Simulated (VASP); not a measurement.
A run of VASP 6.6.1 is set up as follows.

The input INCAR:

```
SYSTEM = ZrS2
PREC = Accurate ; ENCUT = 400
EDIFF = 1E-6 ; ISMEAR = 0
SIGMA = 0.02 ; LREAL = .False.
LASPH = .True. ; NELM = 120
ALGO = Normal ; ISIF = 2
LWAVE = .False. ; LCHARG = .False.
LDIPOL = .True. ; IDIPOL = 3
DIPOL = 0.5 0.5 0.500 ; GGA = PE
IVDW = 12 ; NBANDS = 19
GGA_COMPAT = .False. ; NELMDL = -8
```

KPOINTS

```
regular mesh
0
Gamma
  9 9 1
  0 0 0
```

The input POSCAR:

```
ZrS2
1.0
    3.6010000000      0.0000000000      0.0000000000
   -1.8005000000      3.1185574790      0.0000000000
    0.0000000000      0.0000000000     32.0000000000
Zr S
1 2
Direct
    0.0000000000      0.0000000000      0.5000000000
    0.3333333333      0.6666666667      0.5471093750
    0.3333333333      0.6666666667      0.4528906250
```

Potentials or basis: VASP PAW PBE potentials, release 64 (Zr_sv, S).

The run is started by

```bash
$ cat potpaw_PBE.64/Zr_sv/POTCAR potpaw_PBE.64/S/POTCAR > POTCAR
$ mpirun -np 1 vasp_std > vasp.out
```

**Question.** Predict the band gap on the k mesh.

**Answer.** 0.89 eV (least direct gap 1.08 eV).

**Question.** Predict the dispersion energy per atom.

**Answer.** -0.248 eV.

Forces on the atoms (eV/Å):
```
Zr   0.000  0.000  0.000
S    0.000  0.000  0.820
S    0.000  0.000 -0.820
```

The PBE+D3(BJ) single point behind this (3 atoms in its input) took 40 s on one MPI rank of Intel Xeon 6975P-C (Granite Rapids). The host was shared, so the time is rough.
